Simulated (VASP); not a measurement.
Here is a VASP 6.6.1 calculation.

Contents of INCAR:

```
SYSTEM = NiO
PREC = Accurate ; ENCUT = 520
EDIFF = 1E-6 ; ISMEAR = 0
SIGMA = 0.05 ; LREAL = .False.
LASPH = .True. ; NELM = 100
ALGO = Normal ; ISIF = 2
LWAVE = .False. ; LCHARG = .False.
GGA = PE ; NBANDS = 15
```

File KPOINTS:

```
regular mesh
0
Gamma
  14 14 14
  0 0 0
```

Contents of POSCAR:

```
NiO
1.0
    0.0000000000      2.0934029142      2.0934029142
    2.0934029142      0.0000000000      2.0934029142
    2.0934029142      2.0934029142      0.0000000000
Ni O
1 1
Direct
    0.0000000000      0.0000000000      0.0000000000
    0.5000000000      0.5000000000      0.5000000000
```

Potentials or basis: VASP PAW PBE potentials, release 64 (Ni, O).

Command:

```bash
$ cat potpaw_PBE.64/Ni/POTCAR potpaw_PBE.64/O/POTCAR > POTCAR
$ mpirun -np 1 vasp_std > vasp.out
```

(1) What does it give for the band gap on the k mesh?

(2) Predict the pressure.

Answers

(1) zero (band 8 reaches 9.03 eV, above the bottom of band 9 at 6.24 eV).

(2) -3.7 GPa.

Caveat: the run has no spin polarisation; semilocal functionals often make such compounds metallic where correlation or magnetic order opens a gap, which also shifts bond lengths.

Run time: the PBE single point behind this (2 atoms in its input) took 22 s of wall time on one MPI rank of Intel Xeon Platinum 8259CL (Skylake/Cascade Lake). The host was shared, so the time is rough.
